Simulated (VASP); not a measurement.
# InSb (zinc blende type) (F-43m) in VASP: further runs

The runs below take InSb (zinc blende type) through single point, with HSE06.

Program: VASP 6.6.1. These are calculated values, not measurements. Logs are shortened: lines on timing, memory, paths and dates and some standing lists are left out, and cuts for length are marked.

**1. The cell of the first run**

The structure is cubic, space group F-43m (No. 216). The conventional cell has a = 6.595 Å, b = 6.595 Å, c = 6.595 Å, α = 90.00°, β = 90.00°, γ = 90.00°. Within 3.8 Å of In (site symmetry -43m) lie 4 Sb at 2.86 Å. Sb (site symmetry -43m) has 4 In at 2.86 Å within 3.8 Å.

**2. Single point, HSE06**

Contents of POSCAR:

```
InSb
1.0
    0.0000000000      3.2977174494      3.2977174494
    3.2977174494      0.0000000000      3.2977174494
    3.2977174494      3.2977174494      0.0000000000
In Sb
1 1
Direct
    0.0000000000      0.0000000000      0.0000000000
    0.2500000000      0.2500000000      0.2500000000
```

Contents of INCAR.step1:

```
PREC = Accurate ; ENCUT = 520
EDIFF = 1E-5 ; ISMEAR = -1
SIGMA = 0.05 ; LREAL = False
LASPH = True ; NELM = 100
ALGO = Normal ; ISIF = 2
LWAVE = True ; LCHARG = False
GGA = PE ; NBANDS = 16
```

Contents of INCAR.step2:

```
PREC = Accurate ; ENCUT = 520
EDIFF = 1E-6 ; ISMEAR = -1
SIGMA = 0.05 ; LREAL = False
LASPH = True ; NELM = 100
ALGO = Normal ; ISIF = 2
LWAVE = False ; LCHARG = False
GGA = PE ; LHFCALC = True
HFSCREEN = 0.2079 ; PRECFOCK = Normal
ISTART = 1 ; NBANDS = 16
```

Contents of KPOINTS:

```
Automatic mesh
0
Gamma
  4 4 4
```

Potentials or basis: VASP PAW PBE potentials, release 64 (In_d, Sb).

On the command line:

```sh
> cat potpaw_PBE.64/In_d/POTCAR potpaw_PBE.64/Sb/POTCAR > POTCAR
> cp INCAR.step1 INCAR
> mpirun -np 1 vasp_std > vasp.out
> cp INCAR.step2 INCAR
> mpirun -np 1 vasp_std > vasp.out
```

OUTCAR:

```text
PREC = Accurate
   ENCUT = 520
   EDIFF = 1E-6
   ISMEAR = -1
   LREAL = False
   LASPH = True
   NELM = 100
   ISIF = 2
   GGA = PE
   LHFCALC = True
   HFSCREEN = 0.2079
   PRECFOCK = Normal
   ISTART = 1

 ion  position               nearest neighbor table
   1  0.000  0.000  0.000-   2 2.86   2 2.86   2 2.86   2 2.86
   2  0.250  0.250  0.250-   1 2.86   1 2.86   1 2.86   1 2.86

  LATTYP: Found a face centered cubic cell.
 ALAT       =     6.5954348988

  Lattice vectors:

 A1 = (   0.0000000000,   3.2977174494,   3.2977174494)
 A2 = (   3.2977174494,   0.0000000000,   3.2977174494)
 A3 = (   3.2977174494,   3.2977174494,   0.0000000000)

Analysis of symmetry for initial positions (statically):
=====================================================================
 Subroutine PRICEL returns:
 Original cell was already a primitive cell.

 Routine SETGRP: Setting up the symmetry group for a
 face centered cubic supercell.

 Subroutine GETGRP returns: Found 24 space group operations
 (whereof 24 operations were pure point group operations)
 out of a pool of 48 trial point group operations.

The static configuration has the point symmetry T_d .

Analysis of symmetry for dynamics (positions and initial velocities):
=====================================================================
 Subroutine PRICEL returns:
 Original cell was already a primitive cell.

 Routine SETGRP: Setting up the symmetry group for a
 face centered cubic supercell.

 Subroutine GETGRP returns: Found 24 space group operations
 (whereof 24 operations were pure point group operations)
 out of a pool of 48 trial point group operations.

The dynamic configuration has the point symmetry T_d .

 Subroutine INISYM returns: Found 24 space group operations
 (whereof 24 operations are pure point group operations),
 and found     1 'primitive' translations

----------------------------------------------------------------------------------------

                                     Primitive cell

  volume of cell :      71.7250

  direct lattice vectors                    reciprocal lattice vectors
     0.000000000  3.297717449  3.297717449    -0.151620024  0.151620024  0.151620024
     3.297717449  0.000000000  3.297717449     0.151620024 -0.151620024  0.151620024
     3.297717449  3.297717449  0.000000000     0.151620024  0.151620024 -0.151620024

  length of vectors
     4.663676742  4.663676742  4.663676742     0.262613586  0.262613586  0.262613586

  position of ions in fractional coordinates (direct lattice)
     0.000000000  0.000000000  0.000000000
     0.250000000  0.250000000  0.250000000

  ion indices of the primitive-cell ions
   primitive index   ion index
                 1           1
                 2           2

----------------------------------------------------------------------------------------

 KPOINTS: Automatic mesh

Automatic generation of k-mesh.
 Grid dimensions read from file:
 generate k-points for:    4    4    4

 Generating k-lattice:

  Cartesian coordinates                     Fractional coordinates (reciprocal lattice)
    -0.037905006  0.037905006  0.037905006     0.250000000  0.000000000  0.000000000
     0.037905006 -0.037905006  0.037905006     0.000000000  0.250000000  0.000000000
     0.037905006  0.037905006 -0.037905006     0.000000000  0.000000000  0.250000000

  Length of vectors
     0.065653396  0.065653396  0.065653396

  Shift w.r.t. Gamma in fractional coordinates (k-lattice)
     0.000000000  0.000000000  0.000000000

 Subroutine IBZKPT returns following result:
 ===========================================

 Found      8 irreducible k-points:

 Following reciprocal coordinates:
            Coordinates               Weight
  0.000000  0.000000  0.000000      1.000000
  0.250000  0.000000  0.000000      8.000000
  0.500000  0.000000  0.000000      4.000000
  0.250000  0.250000  0.000000      6.000000
  0.500000  0.250000  0.000000     24.000000
 -0.250000  0.250000  0.000000     12.000000
  0.500000  0.500000  0.000000      3.000000
 -0.250000  0.500000  0.250000      6.000000
   k-points           NKPTS =      8   k-points in BZ     NKDIM =     64   number of bands    NBANDS=     16
   number of dos      NEDOS =    301   number of ions     NIONS =      2
   total plane-waves  NPLWV =  46656
   dimension x,y,z NGX =    36 NGY =   36 NGZ =   36
   dimension x,y,z NGXF=    72 NGYF=   72 NGZF=   72
   ions per type =               1   1
   NGX,Y,Z   is equivalent  to a cutoff of  12.83, 12.83, 12.83 a.u.
   NGXF,Y,Z  is equivalent  to a cutoff of  25.67, 25.67, 25.67 a.u.
 SYSTEM =  unknown system
   PREC   = accura    normal or accurate (medium, high low for compatibility)
   ISTART =      1    job   : 0-new  1-cont  2-samecut
   ICHARG =      0    charge: 1-file 2-atom 10-const
   ISPIN  =      1    spin polarized calculation?
   LNONCOLLINEAR =      F non collinear calculations
   LSORBIT =      F    spin-orbit coupling
   LASPH  =      T    aspherical Exc in radial PAW
   ENCUT  =  520.0 eV  38.22 Ry    6.18 a.u.   8.67  8.67  8.67*2*pi/ulx,y,z
   NELM   =    100;   NELMIN=  2; NELMDL=  0     # of ELM steps
   EDIFF  = 0.1E-05   stopping-criterion for ELM
   LREAL  =      F    real-space projection
   EDIFFG = 0.1E-04   stopping-criterion for IOM
   NSW    =      0    number of steps for IOM
   IBRION =     -1    ionic relax: 0-MD 1-quasi-New 2-CG
   NFREE  =      0    steps in history (QN), initial steepest desc. (CG)
   ISIF   =      2    stress and relaxation
   ISYM   =      3    0-nonsym 1-usesym 2-fastsym
   POTIM  = 0.5000    time-step for ionic-motion
   TEBEG  =    0.0;   TEEND  =   0.0 temperature during run
   PSTRESS=    0.0 pullay stress
   NELECT =      18.0000    total number of electrons
   NUPDOWN=      -1.0000    fix difference up-down
   EMIN   =  10.00;   EMAX   =-10.00  energy-range for DOS
   EFERMI =   0.00;   METHOD = LEGACY
   ISMEAR =    -1;   SIGMA  =   0.05  broadening in eV -4-tet -1-fermi 0-gaus
   EFERMI_NEDOS =   21; number of points for ismear=-14 and -15
   IALGO  =     38    algorithm
   IMIX   =      1    mixing-type and parameters
     AMIX     =   0.40;   BMIX     =  1.00
     AMIX_MAG =   1.60;   BMIX_MAG =  1.00
  volume/ion in A,a.u.               =      35.86       242.01
  Fermi-wavevector in a.u.,A,eV,Ry     =   1.032624  1.951376 14.508061  1.066312
  Thomas-Fermi vector in A             =   2.166831
   LORBIT       =      0    0 simple, 1 ext, 2 COOP (PROOUT), +10 PAW based schemes
   GGA     = PE    functional components
   LHFCALC =     T    Hartree Fock is set to
   PRECFOCK=normal    Normal, Fast or Accurate (Low or Medium for compatibility)
   ENCUT4O =  -1.0   cutoff for four orbital integrals eV
   NKREDX  =     1    reduce k-point grid by
   NKREDY  =     1    reduce k-point grid by
   NKREDZ  =     1    reduce k-point grid by
   AEXX    =    0.2500 exact exchange contribution
   HFSCREEN=    0.2079 screening length (either q_TF or 0.3 A-1)
   HFSCREENC=   0.2079 screening length for correlation (either q_TF or 0.3 A-1)
   ENCUTFOCK=  -1.0 apply spherical cutoff to Coloumb kernel
   IVDW    =     0    specifies the selected vdW correction
   LEPSILON=     F    determine dielectric tensor
   LRPA    =     F    only Hartree local field effects (RPA)
 non-spin polarized calculation
  energy-cutoff  :      520.00
  volume of cell :       71.72
 maximum number of plane-waves:      1964
 NGX is ok and might be reduce to    36

 number of electron      18.0000005 magnetization

 Free energy of the ion-electron system (eV)
  ---------------------------------------------------
  ext. energy  EPLUGINS =         0.00000000
  ---------------------------------------------------
  free energy    TOTEN  =        -8.33305806 eV

  energy without entropy =       -8.33105949  energy(sigma->0) =       -8.33205877

 E-fermi :   4.3092     XC(G=0):  -7.0689

 val. band max:        4.1801541143   @ k =   0.0000   0.0000   0.0000
 cond. band min:       4.3751548293   @ k =   0.0000   0.0000   0.0000
 fundamental gap:      0.1950007150
 Fermi energy:         4.3092228264

 k-point     1 :       0.0000    0.0000    0.0000
  band No.  band energies     occupation
      1     -12.1276      2.00000
      2     -12.1276      2.00000
      3     -12.1276      2.00000
      4     -12.0515      2.00000
      5     -12.0515      2.00000
      6      -7.1836      2.00000
[... 8 lines left out ...]
     15      13.1688      0.00000
     16      13.1688      0.00000

 k-point     2 :       0.2500    0.0000    0.0000
  band No.  band energies     occupation
      1     -12.1435      2.00000
      2     -12.1190      2.00000
      3     -12.1190      2.00000
      4     -12.0516      2.00000
      5     -12.0516      2.00000
      6      -6.6341      2.00000
[... 8 lines left out ...]
     15      12.2097      0.00000
     16      12.2098      0.00000

 k-point     3 :       0.5000    0.0000    0.0000
  band No.  band energies     occupation
      1     -12.1592      2.00000
      2     -12.1117      2.00000
      3     -12.1117      2.00000
      4     -12.0502      2.00000
      5     -12.0502      2.00000
      6      -5.8025      2.00000
[... 8 lines left out ...]
     15      14.1870      0.00000
     16      14.1870      0.00000

 k-point     4 :       0.2500    0.2500    0.0000
  band No.  band energies     occupation
      1     -12.1582      2.00000
      2     -12.1096      2.00000
      3     -12.1096      2.00000
      4     -12.0582      2.00000
      5     -12.0479      2.00000
      6      -6.4394      2.00000
[... 8 lines left out ...]
     15      13.7727      0.00000
     16      13.8290      0.00000

 k-point     5 :       0.5000    0.2500    0.0000
  band No.  band energies     occupation
      1     -12.1711      2.00000
      2     -12.1031      2.00000
      3     -12.1008      2.00000
      4     -12.0583      2.00000
      5     -12.0478      2.00000
      6      -5.5515      2.00000
[... 8 lines left out ...]
     15      14.3930      0.00000
     16      14.7106      0.00000

 k-point     6 :      -0.2500    0.2500    0.0000
  band No.  band energies     occupation
      1     -12.1609      2.00000
      2     -12.1089      2.00000
      3     -12.1080      2.00000
      4     -12.0529      2.00000
      5     -12.0516      2.00000
      6      -5.8802      2.00000
[... 8 lines left out ...]
     15      13.1713      0.00000
     16      14.8388      0.00000

 k-point     7 :       0.5000    0.5000    0.0000
  band No.  band energies     occupation
      1     -12.1864      2.00000
      2     -12.0911      2.00000
      3     -12.0911      2.00000
      4     -12.0664      2.00000
      5     -12.0442      2.00000
      6      -5.1833      2.00000
[... 8 lines left out ...]
     15      15.2065      0.00000
     16      15.4366      0.00000

 k-point     8 :      -0.2500    0.5000    0.2500
  band No.  band energies     occupation
      1     -12.1757      2.00000
      2     -12.1030      2.00000
      3     -12.0930      2.00000
      4     -12.0587      2.00000
      5     -12.0494      2.00000
      6      -5.1520      2.00000
[... 8 lines left out ...]
     15      14.7089      0.00000
     16      15.4387      0.00000

------------------------ aborting loop because EDIFF is reached ----------------------------------------

  FORCE on cell =-STRESS in cart. coord.  units (eV):
  Direction    XX          YY          ZZ          XY          YZ          ZX
  --------------------------------------------------------------------------------------
  -------------------------------------------------------------------------------------
  Total       -0.5262494     -0.5262494     -0.5262494      0.0000000      0.0000000      0.0000000
  in kB      -11.7552498    -11.7552498    -11.7552498      0.0000000      0.0000000      0.0000000
  external PRESSURE =     -11.7552498 kB  Pullay stress =       0.0000000 kB

 VOLUME and BASIS-vectors are now :
 -----------------------------------------------------------------------------
  energy-cutoff  :      520.00
  volume of cell :       71.72
      direct lattice vectors                 reciprocal lattice vectors
     0.000000000  3.297717449  3.297717449    -0.151620024  0.151620024  0.151620024
     3.297717449  0.000000000  3.297717449     0.151620024 -0.151620024  0.151620024
     3.297717449  3.297717449  0.000000000     0.151620024  0.151620024 -0.151620024

 POSITION                                       TOTAL-FORCE (eV/Angst)
 -----------------------------------------------------------------------------------
      0.00000      0.00000      0.00000        -0.000000     -0.000000     -0.000000
      1.64886      1.64886      1.64886         0.000000      0.000000      0.000000
 -----------------------------------------------------------------------------------
    total drift:                               -0.000029     -0.000002      0.000006

  FREE ENERGIE OF THE ION-ELECTRON SYSTEM (eV)
  ---------------------------------------------------
  free  energy   TOTEN  =        -8.3330580618 eV

  energy  without entropy=       -8.3310594851  energy(sigma->0) =       -8.33205877
```

Wall time 20 min (1 thread of Intel Xeon Platinum 8259CL at 2.50GHz (Skylake/Cascade Lake), shared host); peak memory 0.32 GiB.

What came out:

* Free energy: -8.3331 eV
* Pressure: -1.2 GPa
* Band gap on the k mesh: 0.20 eV

Caveat: the PAW data sets were made with another functional, which shifts forces and pressure a little; spin-orbit coupling is left out, which moves the levels of the heavy elements.

(Part 1 of 2 ends here.)

The gap in the log of VASP goes by the Fermi energy; the results here count the filled bands.